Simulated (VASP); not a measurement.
Crystal: Re.

```
Re
1.0
     2.77673    0.00000    0.00000
    -1.38836    2.40471    0.00000
     0.00000    0.00000    8.95055
Re
4
Direct
  0.00000 0.00000 0.00000
  0.33333 0.66667 0.25000
  0.00000 0.00000 0.50000
  0.66667 0.33333 0.75000
```

* Program: VASP 6.6.1
* Task: relaxation of cell and atoms
* Functional: PBE
* Dispersion: D3(BJ)
* Potentials or basis: VASP PAW PBE potentials, release 64 (Re)
* Cutoff: 600 eV
* k mesh: 18 × 18 × 6
* Occupations: gaussian, width 0.1 eV
* Spin: no spin polarisation

At the start: pressure -7.5 GPa; volume 14.94 Å³/atom.

Question: How do energy, volume and symmetry change on relaxing?

Answer: Over 4 steps the energy falls by 7.1 meV/atom and the volume is 14.65 Å³/atom (-2.0 %); space group P6_3/mmc (No. 194, to 0.1 Å) before and after.

Step by step:
| step | energy change (eV) | largest force (eV/Å) | pressure (GPa) | volume (Å³) |
| --- | --- | --- | --- | --- |
| 1 | 0.0000 | 0.0000 | -7.51 | 59.76 |
| 2 | 0.5014 | 0.0000 | 39.25 | 53.91 |
| 3 | -0.0285 | 0.0000 | -0.28 | 58.62 |
| 4 | -0.0285 | 0.0000 | -0.04 | 58.58 |

Final structure:
```
CELL_PARAMETERS angstrom
2.75839 0.00000 0.00000
-1.37919 2.38883 0.00000
0.00000 0.00000 8.89068
ATOMIC_POSITIONS crystal
Re 0.00000 0.00000 0.00000
Re 0.33333 0.66667 0.25000
Re 0.00000 0.00000 0.50000
Re 0.66667 0.33333 0.75000
```

Caveat: the highest band is partly filled, so the run has too few bands.

Time and hardware: the PBE+D3(BJ) cell relaxation behind this (4 atoms in its input) needed 22 min on one MPI rank of virtual AMD Turin. The command was `mpirun -np 1 vasp_std > vasp.out`. The host was shared, so the time is rough.
